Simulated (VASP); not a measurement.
TaS2, 3 atoms in the cell. The cell holds a slab with vacuum, 3 atoms: a = 3.537 Å, b = 3.537 Å, c = 32.000 Å, α = 90.00°, β = 90.00°, γ = 120.00°. 

* Program: VASP 6.6.1
* Task: single point
* Functional: PBE
* Dispersion: D3(BJ)
* Potentials or basis: VASP PAW PBE potentials, release 64 (Ta_pv, S)
* Cutoff: 400 eV
* k mesh: 6 × 6 × 1
* Occupations: gaussian, width 0.1 eV
* Spin: no spin polarisation
* Dipole correction: yes
* Further INCAR settings: ALGO = Normal; EDIFF = 1e-06; NBANDS = 18; NELMDL = -8

Potentials or basis: VASP PAW PBE potentials, release 64 (Ta_pv, S).

Run with:

```console
$ cat potpaw_PBE.64/Ta_pv/POTCAR potpaw_PBE.64/S/POTCAR > POTCAR
$ mpirun -np 1 vasp_std > vasp.out
```

Hardware: 1 thread of Intel Xeon 8481C, on a shared host.

How long does it take, and how much memory?

Wall time 92 s on 1 thread of Intel Xeon 8481C, on a shared host, peak memory 0.33 GiB. Counts: scf iterations 25, k points 7.
